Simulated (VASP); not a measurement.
# SiGe7 (P-43m) in VASP: single point with PBEsol

Aim: the single point of SiGe7 with PBEsol.

Program: VASP 6.6.1. These are calculated values, not measurements. Logs are shortened: lines on timing, memory, paths and dates and some standing lists are left out, and cuts for length are marked.

## 1. The cell of the first run

It takes space group P-43m (No. 215, cubic). Conventional cell: a = 5.639 Å, b = 5.639 Å, c = 5.639 Å, α = 90.00°, β = 90.00°, γ = 90.00°. Si (site symmetry -43m) has 4 Ge at 2.41 Å within 3.2 Å. Within 3.2 Å of Ge (site symmetry -42m) lie 4 Ge at 2.45 Å. Ge (site symmetry 3m) has 1 Si at 2.41 Å and 3 Ge at 2.45 Å within 3.2 Å.

## 2. Single point, PBEsol

INCAR

```
SYSTEM = SiGe7
  PREC = Accurate
  ENCUT = 520
  EDIFF = 1E-6
  ISMEAR = 0
  SIGMA = 0.01
  LREAL = .FALSE.
  LASPH = .TRUE.
  NELM = 100
  ALGO = Normal
  ISIF = 2
  LWAVE = .FALSE.
  LCHARG = .FALSE.
  GGA = PS
  NBANDS = 61
```

KPOINTS

```
Automatic mesh
0
G
  6 6 6
  0 0 0
```

POSCAR

```
SiGe7
1.0
    5.6388618668      0.0000000000      0.0000000000
    0.0000000000     -5.6388618668      0.0000000000
    0.0000000000      0.0000000000     -5.6388618668
Si Ge
1 7
Direct
    0.0000000000      0.5000000000      0.5000000000
    0.5000000000      0.0000000000      0.5000000000
    0.5000000000      0.5000000000      0.0000000000
    0.0000000000      0.0000000000      0.0000000000
    0.2470632322      0.2529367678      0.2529367678
    0.7529367678      0.7470632322      0.2529367678
    0.7529367678      0.2529367678      0.7470632322
    0.2470632322      0.7470632322      0.7470632322
```

Potentials or basis: VASP PAW PBE potentials, release 64 (Si, Ge_d).

Started as:

```bash
> cat potpaw_PBE.64/Si/POTCAR potpaw_PBE.64/Ge_d/POTCAR > POTCAR
> mpirun -np 1 vasp_std > vasp.out
```

OUTCAR:

```text
SYSTEM = SiGe7
   PREC = Accurate
   ENCUT = 520
   EDIFF = 1E-6
   ISMEAR = 0
   LREAL = .FALSE.
   LASPH = .TRUE.
   NELM = 100
   ISIF = 2
   GGA = PS

 ion  position               nearest neighbor table
   1  0.000  0.500  0.500-   5 2.41   6 2.41   7 2.41   8 2.41
   2  0.500  0.000  0.500-   5 2.45   6 2.45   7 2.45   8 2.45
   3  0.500  0.500  0.000-   5 2.45   6 2.45   7 2.45   8 2.45
   4  0.000  0.000  0.000-   5 2.45   6 2.45   7 2.45   8 2.45
   5  0.247  0.253  0.253-   1 2.41   2 2.45   3 2.45   4 2.45
   6  0.753  0.747  0.253-   1 2.41   2 2.45   3 2.45   4 2.45
   7  0.753  0.253  0.747-   1 2.41   2 2.45   3 2.45   4 2.45
   8  0.247  0.747  0.747-   1 2.41   2 2.45   3 2.45   4 2.45

  LATTYP: Found a simple cubic cell.
 ALAT       =     5.6388618668

  Lattice vectors:

 A1 = (   5.6388618668,   0.0000000000,   0.0000000000)
 A2 = (   0.0000000000,  -5.6388618668,   0.0000000000)
 A3 = (   0.0000000000,   0.0000000000,  -5.6388618668)

Analysis of symmetry for initial positions (statically):
=====================================================================
 Subroutine PRICEL returns:
 Original cell was already a primitive cell.

 Routine SETGRP: Setting up the symmetry group for a
 simple cubic supercell.

 Subroutine GETGRP returns: Found 24 space group operations
 (whereof  8 operations were pure point group operations)
 out of a pool of 48 trial point group operations.

The static configuration has the point symmetry D_2d.
 The point group associated with its full space group is T_d .

Analysis of symmetry for dynamics (positions and initial velocities):
=====================================================================
 Subroutine PRICEL returns:
 Original cell was already a primitive cell.

 Routine SETGRP: Setting up the symmetry group for a
 simple cubic supercell.

 Subroutine GETGRP returns: Found 24 space group operations
 (whereof  8 operations were pure point group operations)
 out of a pool of 48 trial point group operations.

The dynamic configuration has the point symmetry D_2d.
 The point group associated with its full space group is T_d .

 Subroutine INISYM returns: Found 24 space group operations
 (whereof  8 operations are pure point group operations),
 and found     1 'primitive' translations

----------------------------------------------------------------------------------------

                                     Primitive cell

  volume of cell :     179.2976

  direct lattice vectors                    reciprocal lattice vectors
     5.638861867  0.000000000  0.000000000     0.177340751  0.000000000  0.000000000
     0.000000000 -5.638861867  0.000000000     0.000000000 -0.177340751  0.000000000
     0.000000000  0.000000000 -5.638861867     0.000000000  0.000000000 -0.177340751

  length of vectors
     5.638861867  5.638861867  5.638861867     0.177340751  0.177340751  0.177340751

  position of ions in fractional coordinates (direct lattice)
     0.000000000  0.500000000  0.500000000
     0.500000000  0.000000000  0.500000000
     0.500000000  0.500000000  0.000000000
     0.000000000  0.000000000  0.000000000
     0.247063232  0.252936768  0.252936768
     0.752936768  0.747063232  0.252936768
     0.752936768  0.252936768  0.747063232
     0.247063232  0.747063232  0.747063232

  ion indices of the primitive-cell ions
   primitive index   ion index
                 1           1
                 2           2
                 3           3
                 4           4
                 5           5
                 6           6
                 7           7
                 8           8

----------------------------------------------------------------------------------------

 KPOINTS: Automatic mesh

Automatic generation of k-mesh.
 Grid dimensions read from file:
 generate k-points for:    6    6    6

 Generating k-lattice:

  Cartesian coordinates                     Fractional coordinates (reciprocal lattice)
     0.029556792  0.000000000  0.000000000     0.166666667  0.000000000  0.000000000
     0.000000000 -0.029556792  0.000000000     0.000000000  0.166666667  0.000000000
     0.000000000  0.000000000 -0.029556792     0.000000000  0.000000000  0.166666667

  Length of vectors
     0.029556792  0.029556792  0.029556792

  Shift w.r.t. Gamma in fractional coordinates (k-lattice)
     0.000000000  0.000000000  0.000000000

 Subroutine IBZKPT returns following result:
 ===========================================

 Found     20 irreducible k-points:

 Following reciprocal coordinates:
            Coordinates               Weight
  0.000000  0.000000  0.000000      1.000000
  0.166667  0.000000  0.000000      6.000000
  0.333333  0.000000  0.000000      6.000000
  0.500000  0.000000  0.000000      3.000000
  0.166667  0.166667  0.000000     12.000000
  0.333333  0.166667  0.000000     24.000000
[... 12 lines left out ...]
  0.500000  0.500000  0.333333      6.000000
  0.500000  0.500000  0.500000      1.000000
   k-points           NKPTS =     20   k-points in BZ     NKDIM =     20   number of bands    NBANDS=     61
   number of dos      NEDOS =    301   number of ions     NIONS =      8
   total plane-waves  NPLWV =  74088
   dimension x,y,z NGX =    42 NGY =   42 NGZ =   42
   dimension x,y,z NGXF=    84 NGYF=   84 NGZF=   84
   ions per type =               1   7
   NGX,Y,Z   is equivalent  to a cutoff of  12.38, 12.38, 12.38 a.u.
   NGXF,Y,Z  is equivalent  to a cutoff of  24.77, 24.77, 24.77 a.u.
 SYSTEM =  SiGe7
   PREC   = accura    normal or accurate (medium, high low for compatibility)
   ISTART =      0    job   : 0-new  1-cont  2-samecut
   ICHARG =      2    charge: 1-file 2-atom 10-const
   ISPIN  =      1    spin polarized calculation?
   LNONCOLLINEAR =      F non collinear calculations
   LSORBIT =      F    spin-orbit coupling
   LASPH  =      T    aspherical Exc in radial PAW
   ENCUT  =  520.0 eV  38.22 Ry    6.18 a.u.  10.48 10.48 10.48*2*pi/ulx,y,z
   NELM   =    100;   NELMIN=  2; NELMDL= -5     # of ELM steps
   EDIFF  = 0.1E-05   stopping-criterion for ELM
   LREAL  =      F    real-space projection
   EDIFFG = 0.1E-04   stopping-criterion for IOM
   NSW    =      0    number of steps for IOM
   IBRION =     -1    ionic relax: 0-MD 1-quasi-New 2-CG
   NFREE  =      0    steps in history (QN), initial steepest desc. (CG)
   ISIF   =      2    stress and relaxation
   ISYM   =      2    0-nonsym 1-usesym 2-fastsym
   POTIM  = 0.5000    time-step for ionic-motion
   TEBEG  =    0.0;   TEEND  =   0.0 temperature during run
   PSTRESS=    0.0 pullay stress
   NELECT =     102.0000    total number of electrons
   NUPDOWN=      -1.0000    fix difference up-down
   EMIN   =  10.00;   EMAX   =-10.00  energy-range for DOS
   EFERMI =   0.00;   METHOD = LEGACY
   ISMEAR =     0;   SIGMA  =   0.01  broadening in eV -4-tet -1-fermi 0-gaus
   EFERMI_NEDOS =   21; number of points for ismear=-14 and -15
   IALGO  =     38    algorithm
   IMIX   =      4    mixing-type and parameters
     AMIX     =   0.40;   BMIX     =  1.00
     AMIX_MAG =   1.60;   BMIX_MAG =  1.00
  volume/ion in A,a.u.               =      22.41       151.24
  Fermi-wavevector in a.u.,A,eV,Ry     =   1.356491  2.563395 25.035625  1.840067
  Thomas-Fermi vector in A             =   2.483489
   LORBIT       =      0    0 simple, 1 ext, 2 COOP (PROOUT), +10 PAW based schemes
   GGA     = PS    functional components
   LHFCALC =     F    Hartree Fock is set to
   AEXX    =    0.0000 exact exchange contribution
   IVDW    =     0    specifies the selected vdW correction
   LEPSILON=     F    determine dielectric tensor
   LRPA    =     F    only Hartree local field effects (RPA)
 non-spin polarized calculation
 Gauss-broadening in eV      SIGMA  =   0.01
  energy-cutoff  :      520.00
  volume of cell :      179.30
 maximum number of plane-waves:      4853
 NGX is ok and might be reduce to    42
   NGX = 21   NGY = 21   NGZ = 21

 number of electron     101.9999895 magnetization

 Free energy of the ion-electron system (eV)
  ---------------------------------------------------
  ext. energy  EPLUGINS =         0.00000000
  ---------------------------------------------------
  free energy    TOTEN  =       -40.25905267 eV

  energy without entropy =      -40.25905267  energy(sigma->0) =      -40.25905267

 E-fermi :   4.9592     XC(G=0): -10.0457

 val. band max:        4.9072995394   @ k =   0.0000   0.0000   0.0000
 cond. band min:       5.0758238419   @ k =   0.5000   0.5000   0.5000
 fundamental gap:      0.1685243024
 Fermi energy:         4.9592413202

 k-point     1 :       0.0000    0.0000    0.0000
  band No.  band energies     occupation
      1     -19.8027      2.00000
      2     -19.8027      2.00000
      3     -19.8027      2.00000
      4     -19.7872      2.00000
      5     -19.7872      2.00000
      6     -19.7872      2.00000
[... 53 lines left out ...]
     60       7.4547      0.00000
     61       7.4547      0.00000

 k-point     2 :       0.1667    0.0000    0.0000
  band No.  band energies     occupation
      1     -19.8051      2.00000
      2     -19.8044      2.00000
      3     -19.8044      2.00000
      4     -19.7908      2.00000
      5     -19.7881      2.00000
      6     -19.7881      2.00000
[... 53 lines left out ...]
     60       8.0648      0.00000
     61       8.0648      0.00000

 k-point     3 :       0.3333    0.0000    0.0000
  band No.  band energies     occupation
      1     -19.8095      2.00000
      2     -19.8077      2.00000
      3     -19.8077      2.00000
      4     -19.7965      2.00000
      5     -19.7894      2.00000
      6     -19.7894      2.00000
[... 1077 lines left out ...]
     60       8.5805      0.00000
     61       8.8473      0.00000

 k-point    20 :       0.5000    0.5000    0.5000
  band No.  band energies     occupation
      1     -19.7954      2.00000
      2     -19.7954      2.00000
      3     -19.7941      2.00000
      4     -19.7940      2.00000
      5     -19.7940      2.00000
      6     -19.7651      2.00000
[... 53 lines left out ...]
     60       8.5658      0.00000
     61       8.7561      0.00000

------------------------ aborting loop because EDIFF is reached ----------------------------------------

  FORCE on cell =-STRESS in cart. coord.  units (eV):
  Direction    XX          YY          ZZ          XY          YZ          ZX
  --------------------------------------------------------------------------------------
  -------------------------------------------------------------------------------------
  Total       -0.0049541     -0.0049541     -0.0049541      0.0000000      0.0000000     -0.0000000
  in kB       -0.0442689     -0.0442689     -0.0442689      0.0000000      0.0000000     -0.0000000
  external PRESSURE =      -0.0442689 kB  Pullay stress =       0.0000000 kB

 VOLUME and BASIS-vectors are now :
 -----------------------------------------------------------------------------
  energy-cutoff  :      520.00
  volume of cell :      179.30
      direct lattice vectors                 reciprocal lattice vectors
     5.638861867  0.000000000  0.000000000     0.177340751  0.000000000  0.000000000
     0.000000000 -5.638861867  0.000000000     0.000000000 -0.177340751  0.000000000
     0.000000000  0.000000000 -5.638861867     0.000000000  0.000000000 -0.177340751

 POSITION                                       TOTAL-FORCE (eV/Angst)
 -----------------------------------------------------------------------------------
      0.00000     -2.81943     -2.81943        -0.000000      0.000000     -0.000000
      2.81943      0.00000     -2.81943        -0.000000     -0.000000      0.000000
      2.81943     -2.81943      0.00000        -0.000000      0.000000     -0.000000
      0.00000      0.00000      0.00000        -0.000000     -0.000000      0.000000
      1.39316     -1.42628     -1.42628        -0.000413     -0.000413     -0.000413
      4.24571     -4.21259     -1.42628         0.000413      0.000413     -0.000413
      4.24571     -1.42628     -4.21259         0.000413     -0.000413      0.000413
      1.39316     -4.21259     -4.21259        -0.000413      0.000413      0.000413
 -----------------------------------------------------------------------------------
    total drift:                               -0.000000      0.000000     -0.000000

  FREE ENERGIE OF THE ION-ELECTRON SYSTEM (eV)
  ---------------------------------------------------
  free  energy   TOTEN  =       -40.2590526747 eV

  energy  without entropy=      -40.2590526747  energy(sigma->0) =      -40.25905267
```

Wall time 3.8 min (1 thread of Intel Xeon 6975P-C, shared host); peak memory 0.35 GiB.

Results:

```
Free energy            : -40.2591 eV
Pressure               : 0.0 GPa
Band gap on the k mesh : 0.17 eV, indirect (least direct gap 0.34 eV)
```

Caveat: the PAW data sets were made with another functional, which shifts forces and pressure a little. A k mesh can miss the band edges.
